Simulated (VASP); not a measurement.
Write the native input for VASP 6.6.1 that does the following.

```yaml
Task: single point
Functional: PBE
Dispersion: D3(BJ)
Potentials_or_basis: VASP PAW PBE potentials, release 64 (Ge_d)
Cutoff: 520 eV
k_mesh: 9 × 9 × 1
Occupations: gaussian, width 0.1 eV
Spin: no spin polarisation
Dipole_correction: yes
Further_INCAR_settings: ALGO = Normal; EDIFF = 1e-06; NBANDS = 36
```

The structure of Ge lies in POSCAR:

```
Ge
1.0
    4.0226895311      0.0000000000      0.0000000000
   -2.0113447656      3.4837513255      0.0000000000
    0.0000000000      0.0000000000     18.8685220517
Ge
4
Direct
    0.3333333333      0.6666666667      0.2747571332
    0.6666666667      0.3333333333      0.2384924472
    0.1111111111      1.4444444444      0.5150653573
    0.4444444444      1.1111111111      0.4788006714
```

This cell differs from its parent crystal: layers slid over each other.

These files were run (other wordings do the same):

INCAR

```
SYSTEM = Ge
ALGO = Normal
DIPOL = 0.5 0.5 0.377
EDIFF = 1E-6
ENCUT = 520
GGA = PE
IDIPOL = 3
ISIF = 2
ISMEAR = 0
IVDW = 12
LASPH = .TRUE.
LCHARG = .FALSE.
LDIPOL = .TRUE.
LREAL = .FALSE.
LWAVE = .FALSE.
NBANDS = 36
NELM = 100
PREC = Accurate
SIGMA = 0.1
```

KPOINTS

```
k-points
0
G
  9 9 1
  0 0 0
```

Potentials or basis: VASP PAW PBE potentials, release 64 (Ge_d).

Run with:

```bash
$ cat potpaw_PBE.64/Ge_d/POTCAR > POTCAR
$ mpirun -np 1 vasp_std > vasp.out
```

It gave:

```yaml
Largest_force: 0.150 eV/Å
Band_gap_on_the_k_mesh: 0.47 eV
Dispersion_energy_per_atom: -0.201 eV
```

Caveat: the cell differs from its parent crystal (layers slid over each other).

Run time: 5.4 min on 1 thread of Intel(R) Xeon(R) 6975P-C (Granite Rapids) (shared host), peak memory 0.52 GiB.
